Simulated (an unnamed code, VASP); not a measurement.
**One calculation of NaI, two programs**

Contents of POSCAR:

```
NaI
1.0
    0.0000000000      3.2296266398      3.2296266398
    3.2296266398      0.0000000000      3.2296266398
    3.2296266398      3.2296266398      0.0000000000
Na I
1 1
Direct
    0.0000000000      0.0000000000      0.0000000000
    0.5000000000      0.5000000000      0.5000000000
```

INCAR.step1

```
SYSTEM = NaI
PREC     = Accurate       ! precision mode
ENCUT    = 520            ! plane-wave cutoff, eV
EDIFF    = 1E-5           ! SCF threshold, eV
ISMEAR   = 0              ! smearing method
SIGMA    = 0.01           ! smearing width, eV
LREAL    = .FALSE.        ! projectors in reciprocal space
LASPH    = .TRUE.         ! aspherical terms in the spheres
NELM     = 60             ! most SCF steps
ALGO     = Normal         ! electronic algorithm
ISIF     = 2              ! what is computed and relaxed
LWAVE    = .TRUE.         ! write WAVECAR
LCHARG   = .FALSE.        ! write CHGCAR
NBANDS   = 14             ! bands
GGA      = PE             ! functional
```

File INCAR.step2:

```
SYSTEM = NaI
PREC     = Accurate       ! precision mode
ENCUT    = 520            ! plane-wave cutoff, eV
EDIFF    = 1E-6           ! SCF threshold, eV
ISMEAR   = 0              ! smearing method
SIGMA    = 0.01           ! smearing width, eV
LREAL    = .FALSE.        ! projectors in reciprocal space
LASPH    = .TRUE.         ! aspherical terms in the spheres
NELM     = 60             ! most SCF steps
ALGO     = Normal         ! electronic algorithm
ISIF     = 2              ! what is computed and relaxed
LWAVE    = .FALSE.        ! write WAVECAR
LCHARG   = .FALSE.        ! write CHGCAR
METAGGA  = R2SCAN         ! meta-GGA
LHFCALC  = .TRUE.         ! exact exchange
AEXX     = 0.1            ! exact-exchange fraction
LMIXTAU  = .TRUE.       
PRECFOCK = Normal       
NBANDS   = 14             ! bands
ISTART   = 1
```

File KPOINTS:

```
Automatic mesh
0
G
  6 6 6
  0 0 0
```

Input for the unnamed code:

```yaml
crystal:
  lattice:
    - [0.0, 3.2296266398, 3.2296266398]
    - [3.2296266398, 0.0, 3.2296266398]
    - [3.2296266398, 3.2296266398, 0.0]
  atoms:
    - { symbol: Na, position: [0.0, 0.0, 0.0] }
    - { symbol: I, position: [0.5, 0.5, 0.5] }
kpoints:
  mp_grid: { grid: [6, 6, 6] }
  band_path:
    path:
      - [0.0, 0.0, 0.0]
      - [0.5, 0.0, 0.5]
      - [0.625, 0.25, 0.625]
      - [0.375, 0.375, 0.75]
      - [0.5, 0.5, 0.5]
      - [0.5, 0.25, 0.75]
    npoints: 1
hamiltonian:
  xc: r2scanh
scf:
  occupations: { method: fixed }
  n_extra_bands: 4
output:
  forces: true
  stress: true
  eigenvalues: true
```

Alike in both runs: task single point; functional r2SCANh; k mesh 6 × 6 × 6; no spin polarisation.

|  | VASP | unnamed code |
| --- | --- | --- |
| version | VASP 6.6.1 | unnamed code |
| potentials or method | VASP PAW PBE potentials, release 64 (Na_pv, I) | plane waves, PAW |
| plane-wave cutoff (eV) | 520 | 500 |
| occupations | gaussian, width 0.01 eV | fixed |
| valence electrons in the cell | 14 | 26 |

```csv
,VASP,unnamed code,unnamed code less VASP
gap on the k mesh at the Fermi level (eV),5.00,4.99,-0.005
pressure (GPa),-0.1,0.0,+0.09
```

VASP's potentials were made for PBE, not for r2SCANh. VASP's potentials hold 14 valence electrons a cell and the unnamed code's 26, so a difference there can come from the potentials and not from the codes. The unnamed code's warnings: stress exchange threshold loose, stress scf threshold loose.

Neither program's run includes spin-orbit coupling.

How long it took:

|  | unnamed code | VASP |
| --- | --- | --- |
| wall time | 79 s | not given |
| run on | 2 threads | 1 core |
| processor | Arm Neoverse V2 | Intel Xeon 8259CL |
| launch command | `dft run input.yaml --threads 2 --pin off --max-ram 2211MiB --backend cpu --events-out ev --progress --plain --runs-dir out` | `mpirun -np 1 vasp_std > vasp.out` |

Each run was timed once on a shared host, so it is rough. A run may also have computed things that aren't shown. The unnamed code was a development build.
